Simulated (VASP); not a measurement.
# SiO2 (Imm2) in VASP: further runs

Runs on SiO2. Level: PBE. Tasks: single point, relaxation of cell and atoms.

Everything below comes from runs of VASP 6.6.1. Logs are shortened: lines on timing, memory, paths and dates and some standing lists are left out, and cuts for length are marked.

### Step 1. The cell of the first run

It takes space group Imm2 (No. 44, orthorhombic). Conventional cell: a = 8.832 Å, b = 8.906 Å, c = 5.110 Å, α = 90.00°, β = 90.00°, γ = 90.00°. Within 2.2 Å of Si (site symmetry 1) lie 4 O at 1.62 to 1.63 Å. O (site symmetry 1) has 2 Si at 1.62 to 1.63 Å within 2.2 Å. O (site symmetry m) has 2 Si at 1.63 Å within 2.2 Å. O (site symmetry m) has 2 Si at 1.63 Å within 2.2 Å.

### Step 2. Single point, PBE

INCAR reads:

```
  ALGO = Normal
  EDIFF = 1E-6
  ENCUT = 520
  GGA = PE
  ISIF = 2
  ISMEAR = 0
  LASPH = True
  LCHARG = True
  LELF = True
  LREAL = False
  LVHAR = True
  LWAVE = False
  NBANDS = 44
  NELM = 80
  PREC = Accurate
  SIGMA = 0.1
```

KPOINTS reads:

```
k-points
0
Gamma
  4 4 4
```

POSCAR reads:

```
SiO2
1.0
   -4.4162427053      4.4530451605      2.5551857128
    4.4162427053     -4.4530451605      2.5551857128
    4.4162427053      4.4530451605     -2.5551857128
Si O
4 8
Direct
    0.6765196358      0.6784549862      0.3555742098
    0.3228807764      0.3209454259      0.6444257902
    0.3228807764      0.6784549862      0.0019353505
    0.6765196358      0.3209454259      0.9980646495
    0.5750133274      0.5771224966      0.5554547226
    0.0216677741      0.0195586048      0.4445452774
    0.4553094891      0.6720387202      0.2167292311
    0.6571215227      0.4483118155      0.2088097071
    0.2395021084      0.4483118155      0.7911902929
    0.4553094891      0.2385802580      0.7832707689
    0.0216677741      0.5771224966      0.0021091693
    0.5750133274      0.0195586048      0.9978908307
```

Potentials or basis: VASP PAW PBE potentials, release 64 (Si, O).

The run is started by

```
cat potpaw_PBE.64/Si/POTCAR potpaw_PBE.64/O/POTCAR > POTCAR
mpirun -np 1 vasp_std > vasp.out
```

OUTCAR:

```text
EDIFF = 1E-6
   ENCUT = 520
   GGA = PE
   ISIF = 2
   ISMEAR = 0
   LASPH = True
   LREAL = False
   NELM = 80
   PREC = Accurate

 ion  position               nearest neighbor table
   1  0.677  0.678  0.356-   5 1.62   6 1.63   8 1.63   7 1.63   2 3.13   2 3.13
   2  0.323  0.321  0.644-   6 1.62   5 1.63   9 1.63  10 1.63   1 3.13   1 3.13
   3  0.323  0.678  0.002-  11 1.62  12 1.63   9 1.63   7 1.63   4 3.13   4 3.13
   4  0.677  0.321  0.998-  12 1.62  11 1.63   8 1.63  10 1.63   3 3.13   3 3.13
   5  0.575  0.577  0.555-   1 1.62   2 1.63
   6  0.022  0.020  0.445-   2 1.62   1 1.63
   7  0.455  0.672  0.217-   3 1.63   1 1.63
   8  0.657  0.448  0.209-   4 1.63   1 1.63
   9  0.240  0.448  0.791-   2 1.63   3 1.63
  10  0.455  0.239  0.783-   2 1.63   4 1.63
  11  0.022  0.577  0.002-   3 1.62   4 1.63
  12  0.575  0.020  0.998-   4 1.62   3 1.63

  LATTYP: Found a body centered orthorhombic cell.
 ALAT       =     5.1103714256
 B/A-ratio  =     1.7283450996
 C/A-ratio  =     1.7427481448

  Lattice vectors:

 A1 = (   4.4162427053,  -4.4530451605,   2.5551857128)
 A2 = (  -4.4162427053,  -4.4530451605,  -2.5551857128)
 A3 = (   4.4162427053,   4.4530451605,  -2.5551857128)

Analysis of symmetry for initial positions (statically):
=====================================================================
 Subroutine PRICEL returns:
 Original cell was already a primitive cell.

 Routine SETGRP: Setting up the symmetry group for a
 body centered orthorhombic supercell.

 Subroutine GETGRP returns: Found  4 space group operations
 (whereof  4 operations were pure point group operations)
 out of a pool of  8 trial point group operations.

The static configuration has the point symmetry C_2v.

Analysis of symmetry for dynamics (positions and initial velocities):
=====================================================================
 Subroutine PRICEL returns:
 Original cell was already a primitive cell.

 Routine SETGRP: Setting up the symmetry group for a
 body centered orthorhombic supercell.

 Subroutine GETGRP returns: Found  4 space group operations
 (whereof  4 operations were pure point group operations)
 out of a pool of  8 trial point group operations.

The dynamic configuration has the point symmetry C_2v.

 Subroutine INISYM returns: Found  4 space group operations
 (whereof  4 operations are pure point group operations),
 and found     1 'primitive' translations

----------------------------------------------------------------------------------------

                                     Primitive cell

  volume of cell :     200.9984

  direct lattice vectors                    reciprocal lattice vectors
    -4.416242705  4.453045161  2.555185713     0.000000000  0.112282715  0.195680493
     4.416242705 -4.453045161  2.555185713     0.113218415  0.000000000  0.195680493
     4.416242705  4.453045161 -2.555185713     0.113218415  0.112282715  0.000000000

  length of vectors
     6.772132962  6.772132962  6.772132962     0.225606435  0.226073583  0.159454751

  position of ions in fractional coordinates (direct lattice)
     0.676519636  0.678454986  0.355574210
     0.322880776  0.320945426  0.644425790
     0.322880776  0.678454986  0.001935350
     0.676519636  0.320945426  0.998064650
     0.575013327  0.577122497  0.555454723
     0.021667774  0.019558605  0.444545277
     0.455309489  0.672038720  0.216729231
     0.657121523  0.448311815  0.208809707
     0.239502108  0.448311815  0.791190293
     0.455309489  0.238580258  0.783270769
     0.021667774  0.577122497  0.002109169
     0.575013327  0.019558605  0.997890831

  ion indices of the primitive-cell ions
   primitive index   ion index
                 1           1
                 2           2
                 3           3
                 4           4
                 5           5
                 6           6
                 7           7
                 8           8
                 9           9
                10          10
                11          11
                12          12

----------------------------------------------------------------------------------------

 KPOINTS: k-points

Automatic generation of k-mesh.
 Grid dimensions read from file:
 generate k-points for:    4    4    4

 Generating k-lattice:

  Cartesian coordinates                     Fractional coordinates (reciprocal lattice)
     0.000000000  0.028070679  0.048920123     0.250000000  0.000000000  0.000000000
     0.028304604  0.000000000  0.048920123    -0.000000000  0.250000000  0.000000000
     0.028304604  0.028070679  0.000000000    -0.000000000  0.000000000  0.250000000

  Length of vectors
     0.056401609  0.056518396  0.039863688

  Shift w.r.t. Gamma in fractional coordinates (k-lattice)
     0.000000000  0.000000000  0.000000000

 Subroutine IBZKPT returns following result:
 ===========================================

 Found     18 irreducible k-points:

 Following reciprocal coordinates:
            Coordinates               Weight
  0.000000  0.000000  0.000000      1.000000
  0.250000  0.000000  0.000000      4.000000
  0.500000  0.000000  0.000000      2.000000
  0.000000  0.250000  0.000000      4.000000
  0.250000  0.250000  0.000000      8.000000
  0.500000  0.250000 -0.000000      8.000000
[... 10 lines left out ...]
 -0.250000 -0.250000  0.250000      2.000000
  0.500000  0.500000  0.500000      1.000000
   k-points           NKPTS =     18   k-points in BZ     NKDIM =     18   number of bands    NBANDS=     44
   number of dos      NEDOS =    301   number of ions     NIONS =     12
   total plane-waves  NPLWV = 125000
   dimension x,y,z NGX =    50 NGY =   50 NGZ =   50
   dimension x,y,z NGXF=   100 NGYF=  100 NGZF=  100
   ions per type =               4   8
   NGX,Y,Z   is equivalent  to a cutoff of  12.27, 12.27, 12.27 a.u.
   NGXF,Y,Z  is equivalent  to a cutoff of  24.55, 24.55, 24.55 a.u.
 SYSTEM =  unknown system
   PREC   = accura    normal or accurate (medium, high low for compatibility)
   ISTART =      0    job   : 0-new  1-cont  2-samecut
   ICHARG =      2    charge: 1-file 2-atom 10-const
   ISPIN  =      1    spin polarized calculation?
   LNONCOLLINEAR =      F non collinear calculations
   LSORBIT =      F    spin-orbit coupling
   LASPH  =      T    aspherical Exc in radial PAW
   ENCUT  =  520.0 eV  38.22 Ry    6.18 a.u.  12.59 12.59 12.59*2*pi/ulx,y,z
   NELM   =     80;   NELMIN=  2; NELMDL= -5     # of ELM steps
   EDIFF  = 0.1E-05   stopping-criterion for ELM
   LREAL  =      F    real-space projection
   EDIFFG = 0.1E-04   stopping-criterion for IOM
   NSW    =      0    number of steps for IOM
   IBRION =     -1    ionic relax: 0-MD 1-quasi-New 2-CG
   NFREE  =      0    steps in history (QN), initial steepest desc. (CG)
   ISIF   =      2    stress and relaxation
   ISYM   =      2    0-nonsym 1-usesym 2-fastsym
   POTIM  = 0.5000    time-step for ionic-motion
   TEBEG  =    0.0;   TEEND  =   0.0 temperature during run
   PSTRESS=    0.0 pullay stress
   NELECT =      64.0000    total number of electrons
   NUPDOWN=      -1.0000    fix difference up-down
   EMIN   =  10.00;   EMAX   =-10.00  energy-range for DOS
   EFERMI =   0.00;   METHOD = LEGACY
   ISMEAR =     0;   SIGMA  =   0.10  broadening in eV -4-tet -1-fermi 0-gaus
   EFERMI_NEDOS =   21; number of points for ismear=-14 and -15
   IALGO  =     38    algorithm
   IMIX   =      4    mixing-type and parameters
     AMIX     =   0.40;   BMIX     =  1.00
     AMIX_MAG =   1.60;   BMIX_MAG =  1.00
  volume/ion in A,a.u.               =      16.75       113.03
  Fermi-wavevector in a.u.,A,eV,Ry     =   1.117903  2.112530 17.003287  1.249706
  Thomas-Fermi vector in A             =   2.254529
   LORBIT       =      0    0 simple, 1 ext, 2 COOP (PROOUT), +10 PAW based schemes
   GGA     = PE    functional components
   LHFCALC =     F    Hartree Fock is set to
   AEXX    =    0.0000 exact exchange contribution
   IVDW    =     0    specifies the selected vdW correction
   LEPSILON=     F    determine dielectric tensor
   LRPA    =     F    only Hartree local field effects (RPA)
 non-spin polarized calculation
 Gauss-broadening in eV      SIGMA  =   0.10
  energy-cutoff  :      520.00
  volume of cell :      201.00
 maximum number of plane-waves:      5446
   NGX = 25   NGY = 25   NGZ = 25

 number of electron      64.0000000 magnetization

 Free energy of the ion-electron system (eV)
  ---------------------------------------------------
  ext. energy  EPLUGINS =         0.00000000
  ---------------------------------------------------
  free energy    TOTEN  =       -94.94720356 eV

  energy without entropy =      -94.94720356  energy(sigma->0) =      -94.94720356

 E-fermi :  -0.5175     XC(G=0):  -7.5930

 val. band max:       -0.9615678353   @ k =  -0.2500  -0.2500   0.2500
 cond. band min:       4.5373899617   @ k =   0.0000   0.0000   0.0000
 fundamental gap:      5.4989577970
 Fermi energy:        -0.5174777428

 k-point     1 :       0.0000    0.0000    0.0000
  band No.  band energies     occupation
      1     -20.2332      2.00000
      2     -19.3907      2.00000
      3     -18.8350      2.00000
      4     -18.8344      2.00000
      5     -18.2711      2.00000
      6     -18.2497      2.00000
[... 36 lines left out ...]
     43       9.7335      0.00000
     44       9.9212      0.00000

 k-point     2 :       0.2500    0.0000    0.0000
  band No.  band energies     occupation
      1     -20.0805      2.00000
      2     -19.3762      2.00000
      3     -19.0430      2.00000
      4     -18.8468      2.00000
      5     -18.2751      2.00000
      6     -18.2577      2.00000
[... 744 lines left out ...]
 k-point    18 :       0.5000    0.5000    0.5000
  band No.  band energies     occupation
      1     -19.8232      2.00000
      2     -19.8209      2.00000
      3     -19.3859      2.00000
      4     -18.2642      2.00000
      5     -18.2447      2.00000
      6     -18.2340      2.00000
[... 36 lines left out ...]
     43       9.8655      0.00000
     44      10.2698      0.00000

------------------------ aborting loop because EDIFF is reached ----------------------------------------

  FORCE on cell =-STRESS in cart. coord.  units (eV):
  Direction    XX          YY          ZZ          XY          YZ          ZX
  --------------------------------------------------------------------------------------
  -------------------------------------------------------------------------------------
  Total       -0.2401281     -0.2608988     -0.2400359      0.0000000      0.0000000      0.0000000
  in kB       -1.9140844     -2.0796494     -1.9133492      0.0000000      0.0000000      0.0000000
  external PRESSURE =      -1.9690277 kB  Pullay stress =       0.0000000 kB

 VOLUME and BASIS-vectors are now :
 -----------------------------------------------------------------------------
  energy-cutoff  :      520.00
  volume of cell :      201.00
      direct lattice vectors                 reciprocal lattice vectors
    -4.416242705  4.453045161  2.555185713     0.000000000  0.112282715  0.195680493
     4.416242705 -4.453045161  2.555185713     0.113218415  0.000000000  0.195680493
     4.416242705  4.453045161 -2.555185713     0.113218415  0.112282715  0.000000000

 POSITION                                       TOTAL-FORCE (eV/Angst)
 -----------------------------------------------------------------------------------
      1.57885      1.57477      2.55365        -0.029426     -0.023377      0.004373
      2.83739      2.87828     -0.00153         0.029426      0.023377      0.004373
      1.57885     -1.57477      2.55365        -0.029426      0.023377      0.004373
      2.83739      6.02781     -0.00153         0.029426     -0.023377      0.004373
      2.46234      2.46407      1.52463         0.007123      0.006355     -0.010068
      1.95391      1.98897     -1.03055        -0.007123     -0.006355     -0.010068
      1.91426     -0.00000      2.32680        -0.012155      0.000000      0.002330
     -0.00000      1.85968      2.29104         0.000000     -0.011689      0.009061
      4.41624      2.59337     -0.26415         0.000000      0.011689      0.009061
      2.50198      4.45305     -0.22839         0.012155      0.000000      0.002330
      2.46234     -2.46407      1.52463         0.007123     -0.006355     -0.010068
      1.95391      6.91712     -1.03055        -0.007123      0.006355     -0.010068
 -----------------------------------------------------------------------------------
    total drift:                                0.000000     -0.000004      0.001319

  FREE ENERGIE OF THE ION-ELECTRON SYSTEM (eV)
  ---------------------------------------------------
  free  energy   TOTEN  =       -94.9472035606 eV

  energy  without entropy=      -94.9472035606  energy(sigma->0) =      -94.94720356
```

It took 6.3 min on 1 thread of Intel Xeon 8259CL, shared host; peak memory 0.39 GiB.

Results:

```
Free energy            : -94.9472 eV
Pressure               : -0.2 GPa
Largest force          : 0.038 eV/Å
Band gap on the k mesh : 5.50 eV (least direct gap 5.54 eV)
```

Forces in eV/Å, atoms in the order of the input:
```
Si  -0.029 -0.023  0.004
Si   0.029  0.023  0.004
Si  -0.029  0.023  0.004
Si   0.029 -0.023  0.004
O    0.007  0.006 -0.010
O   -0.007 -0.006 -0.010
O   -0.012  0.000  0.002
O    0.000 -0.012  0.009
O    0.000  0.012  0.009
O    0.012  0.000  0.002
O    0.007 -0.006 -0.010
O   -0.007  0.006 -0.010
```

### Step 3. Single point, PBE

INCAR reads:

```
PREC = Accurate
ENCUT = 520
EDIFF = 1E-7
ISMEAR = 0
SIGMA = 0.1
LREAL = False
LASPH = True
NELM = 80
ALGO = Normal
ISIF = 2
LWAVE = False
LCHARG = False
GGA = PE
NBANDS = 44
```

KPOINTS reads:

```
regular mesh
0
Gamma
  4 4 4
```

POSCAR reads:

```
SiO2
1.0
   -4.4156045140      4.4515693078      2.5535381377
    4.4156045140     -4.4515693078      2.5535381377
    4.4156045140      4.4515693078     -2.5535381377
Si O
4 8
Direct
    0.6764828663      0.6783849999      0.3554941720
    0.3228908279      0.3209886942      0.6445058280
    0.3228908279      0.6783849999      0.0019021337
    0.6764828663      0.3209886942      0.9980978663
    0.5751824707      0.5772926611      0.5555585828
    0.0217340783      0.0196238880      0.4444414172
    0.4552004254      0.6719167082      0.2167162828
    0.6570575549      0.4482121497      0.2088454052
    0.2393667446      0.4482121497      0.7911545948
    0.4552004254      0.2384841426      0.7832837172
    0.0217340783      0.5772926611      0.0021101903
    0.5751824707      0.0196238880      0.9978898097
```

Potentials or basis: VASP PAW PBE potentials, release 64 (Si, O).

The run is started by

```
cat potpaw_PBE.64/Si/POTCAR potpaw_PBE.64/O/POTCAR > POTCAR
mpirun -np 1 vasp_std > vasp.out
```

It took 6.3 min on 1 thread of Intel Xeon 8259CL, shared host; peak memory 0.39 GiB.

Results (log left out):

```
Free energy            : -94.9472 eV
Pressure               : -0.1 GPa
Largest force          : 0.018 eV/Å
Band gap on the k mesh : 5.50 eV (least direct gap 5.54 eV)
```

Forces in eV/Å, atoms in the order of the input:
```
Si  -0.014 -0.010  0.004
Si   0.014  0.010  0.004
Si  -0.014  0.010  0.004
Si   0.014 -0.010  0.004
O    0.009  0.008 -0.004
O   -0.009 -0.008 -0.004
O   -0.010  0.000 -0.004
O    0.000 -0.009  0.003
O    0.000  0.009  0.003
O    0.010  0.000 -0.004
O    0.009 -0.008 -0.004
O   -0.009  0.008 -0.004
```

Levels at points of the mesh, in eV from the valence-band top:
```
           k point  band 28  band 29  band 30  band 31  band 32  band 33  band 34  band 35  band 36  band 37
(0.00, 0.00, 0.00)    -1.09    -0.69    -0.68    -0.57    -0.04     5.50     8.75     8.76     9.37     9.51
(0.50, 0.00, 0.00)    -1.05    -1.01    -0.63    -0.46    -0.12     7.65     8.11     8.84     8.94     9.30
(0.00, 0.50, 0.00)    -1.02    -1.01    -0.65    -0.48    -0.11     7.66     8.13     8.84     8.94     9.23
(0.50, 0.50, 0.00)    -0.64    -0.62    -0.52    -0.40    -0.24     6.75     7.09     8.67     8.85     9.60
(0.50, 0.50, 0.50)    -0.84    -0.83    -0.34    -0.28    -0.04     7.61     7.62     7.93     8.31     8.98
```

A k mesh can miss the band edges.

(Part 1 of 2 ends here.)
